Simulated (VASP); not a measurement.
# Cr (Immm) in VASP: notebook, part 2 of 2

VASP 6.6.1. The steps go on from the part before.

## Step 3: Single point, PBE (strain +0.0150 x Voigt [0, 0, 0, 0, 0, 1])

Input file INCAR:

```
SYSTEM = Cr
PREC = Accurate
ENCUT = 520
EDIFF = 1E-6
ISMEAR = 0
SIGMA = 0.15
LREAL = .False.
LASPH = .True.
NELM = 60
ALGO = Fast
ISIF = 2
LWAVE = .False.
LCHARG = .True.
GGA = PE
LELF = .True.
LVHAR = .True.
NBANDS = 12
```

Input file KPOINTS:

```
regular mesh
0
Gamma
  22 22 22
  0 0 0
```

Input file POSCAR:

```
Cr
1.0
    0.0138000000      1.8400000000      1.8400000000
    1.8400000000      0.0138000000      1.8400000000
    1.8538000000      1.8538000000      0.0000000000
Cr
1
Direct
    0.0000000000      0.0000000000      0.0000000000
```

Potentials or basis: VASP PAW PBE potentials, release 64 (Cr_pv).

Started as:

```sh
$ cat potpaw_PBE.64/Cr_pv/POTCAR > POTCAR
$ mpirun -np 1 vasp_std > vasp.out
```

OUTCAR:

```text
SYSTEM = Cr
   PREC = Accurate
   ENCUT = 520
   EDIFF = 1E-6
   ISMEAR = 0
   LREAL = .False.
   LASPH = .True.
   NELM = 60
   ISIF = 2
   GGA = PE

 ion  position               nearest neighbor table
   1  0.000  0.000  0.000-

  LATTYP: Found a body centered orthorhombic cell.
 ALAT       =     2.5826368076
 B/A-ratio  =     1.0151133501
 C/A-ratio  =     1.4249003147

  Lattice vectors:

 A1 = (   1.8400000000,   0.0138000000,  -1.8400000000)
 A2 = (  -1.8400000000,  -0.0138000000,  -1.8400000000)
 A3 = (   0.0138000000,   1.8400000000,   1.8400000000)

Analysis of symmetry for initial positions (statically):
=====================================================================
 Subroutine PRICEL returns:
 Original cell was already a primitive cell.

 Routine SETGRP: Setting up the symmetry group for a
 body centered orthorhombic supercell.

 Subroutine GETGRP returns: Found  8 space group operations
 (whereof  8 operations were pure point group operations)
 out of a pool of  8 trial point group operations.

The static configuration has the point symmetry D_2h.

Analysis of symmetry for dynamics (positions and initial velocities):
[... 169 lines left out ...]
      3     -32.7422      2.00000
      4       2.3598      2.00000
      5       9.2210      1.99999
      6       9.2979      1.99986
      7       9.3838      1.99721
      8      10.9434      0.00000
      9      10.9434      0.00000
     10      17.1648      0.00000
     11      29.1861      0.00000
     12      34.2698      0.00000
[... 331 lines left out ...]
 k-point    24 :      -0.4545    0.0455    0.0000
  band No.  band energies     occupation
      1     -33.4680      2.00000
      2     -32.8640      2.00000
      3     -32.8620      2.00000
      4       6.0367      2.00000
      5       9.1613      2.00000
      6       9.1804      2.00000
      7      10.2260      0.00000
      8      11.9722      0.00000
      9      12.3886      0.00000
     10      17.1541      0.00000
     11      18.7644      0.00000
     12      28.0614      0.00000

 [... further k-points ...]

------------------------ aborting loop because EDIFF is reached ----------------------------------------

  FORCE on cell =-STRESS in cart. coord.  units (eV):
  Direction    XX          YY          ZZ          XY          YZ          ZX
  --------------------------------------------------------------------------------------
  -------------------------------------------------------------------------------------
  Total       -0.8144430     -0.8144430     -0.8048462      0.0948597     -0.0000000     -0.0000000
  in kB     -104.7399254   -104.7399254   -103.5057446     12.1992565     -0.0000000     -0.0000000
  external PRESSURE =    -104.3285318 kB  Pullay stress =       0.0000000 kB

 VOLUME and BASIS-vectors are now :
 -----------------------------------------------------------------------------
  energy-cutoff  :      520.00
  volume of cell :       12.46
      direct lattice vectors                 reciprocal lattice vectors
     0.013800000  1.840000000  1.840000000    -0.273792575  0.273792575  0.271739130
     1.840000000  0.013800000  1.840000000     0.273792575 -0.273792575  0.271739130
     1.853800000  1.853800000  0.000000000     0.269716258  0.269716258 -0.271739130

 POSITION                                       TOTAL-FORCE (eV/Angst)
 -----------------------------------------------------------------------------------
      0.00000      0.00000      0.00000         0.000000     -0.000000      0.000000
 -----------------------------------------------------------------------------------
    total drift:                                0.000000      0.000000      0.000000

  FREE ENERGIE OF THE ION-ELECTRON SYSTEM (eV)
  ---------------------------------------------------
  free  energy   TOTEN  =        -9.1136605377 eV

  energy  without entropy=       -9.0914714579  energy(sigma->0) =       -9.10256600
```

Wall time 2 min (1 thread of Intel Xeon Platinum 8488C (Sapphire Rapids), shared host); peak memory 0.31 GiB.

What came out:

```yaml
Free_energy: -9.1137 eV
Pressure: -10.4 GPa
Band_gap_on_the_k_mesh: zero (band 6 reaches 12.03 eV, above the bottom of band 7 at 9.36 eV)
```

Caveat: the cell differs from its parent crystal (strain +0.0150 x Voigt [0, 0, 0, 0, 0, 1]); the run has no spin polarisation. Spin polarisation is off, so any magnetic state and its effect on volume and gap are missing.

## Step 4: Single point, PBE (strain -0.0100 x Voigt [0, 0, 0, 0, 0, 1])

Input file INCAR:

```
PREC     = Accurate       # precision mode
ENCUT    = 520            # plane-wave cutoff, eV
EDIFF    = 1E-6           # SCF threshold, eV
ISMEAR   = 0              # smearing method
SIGMA    = 0.15           # smearing width, eV
LREAL    = F              # projectors in reciprocal space
LASPH    = T              # aspherical terms in the spheres
NELM     = 60             # most SCF steps
ALGO     = Fast           # electronic algorithm
ISIF     = 2              # what is computed and relaxed
LWAVE    = F              # write WAVECAR
LCHARG   = F              # write CHGCAR
GGA      = PE             # functional
NBANDS   = 12             # bands
```

Input file KPOINTS:

```
regular mesh
0
Gamma
  22 22 22
```

Input file POSCAR:

```
Cr
1.0
   -0.0092000000      1.8400000000      1.8400000000
    1.8400000000     -0.0092000000      1.8400000000
    1.8308000000      1.8308000000      0.0000000000
Cr
1
Direct
    0.0000000000      0.0000000000      0.0000000000
```

Started as:

```sh
$ cat potpaw_PBE.64/Cr_pv/POTCAR > POTCAR
$ mpirun -np 1 vasp_std > vasp.out
```

Wall time 2 min (1 thread of Intel Xeon Platinum 8488C (Sapphire Rapids), shared host); peak memory 0.31 GiB.

Results (log left out):

| Quantity | Value |
| --- | --- |
| Free energy | -9.1132 eV |
| Pressure | -10.4 GPa |
| Band gap on the k mesh | zero (band 6 reaches 12.03 eV, above the bottom of band 7 at 9.36 eV) |

Stress tensor (GPa, compression positive):
```
-10.46  -0.83   0.00
 -0.83 -10.46   0.00
  0.00   0.00 -10.41
```

Levels at points of the mesh, in eV from the Fermi level:
| k point | band 4 | band 5 | band 6 | band 7 | band 8 | band 9 |
| --- | --- | --- | --- | --- | --- | --- |
| (0.00, 0.00, 0.00) | -7.34 | -0.45 | -0.40 | -0.34 | 1.24 | 1.24 |
| (0.50, 0.00, 0.00) | -3.72 | -0.54 | -0.45 | 0.68 | 2.33 | 2.37 |
| (0.50, 0.50, 0.00) | -3.85 | -3.06 | 2.33 | 2.65 | 2.65 | 3.49 |
| (0.00, 0.00, 0.50) | -3.71 | -0.56 | -0.47 | 0.79 | 2.34 | 2.39 |
| (0.50, 0.00, 0.50) | -3.85 | -3.06 | 2.33 | 2.65 | 2.65 | 3.49 |

Caveat: the cell differs from its parent crystal (strain -0.0100 x Voigt [0, 0, 0, 0, 0, 1]); the run has no spin polarisation.

## Step 5: Overview

```csv
cell,further INCAR settings,gap on the mesh (eV),pressure (GPa)
"a = 2.602, b = 2.602, c = 2.576 Å, angles 60.3, 60.3, 60.7°, 1 atom",ALGO = Fast; EDIFF = 1e-07; NBANDS = 12,none,-10.6
"a = 2.602, b = 2.602, c = 2.622 Å, angles 59.8, 59.8, 59.5°, 1 atom",ALGO = Fast; EDIFF = 1e-06; NBANDS = 12,none,-10.4
"a = 2.602, b = 2.602, c = 2.589 Å, angles 60.2, 60.2, 60.3°, 1 atom",ALGO = Fast; EDIFF = 1e-06; NBANDS = 12,none,-10.4
```

Alike in all rows: task single point; level PBE; potentials or basis VASP PAW PBE potentials, release 64 (Cr_pv); no spin polarisation; k mesh 22 × 22 × 22; cutoff (eV) 520; smearing gaussian 0.15 eV.

Caveats: the run has no spin polarisation.

Total energies depend on the potentials used, so only differences within one code and one set of settings carry meaning.
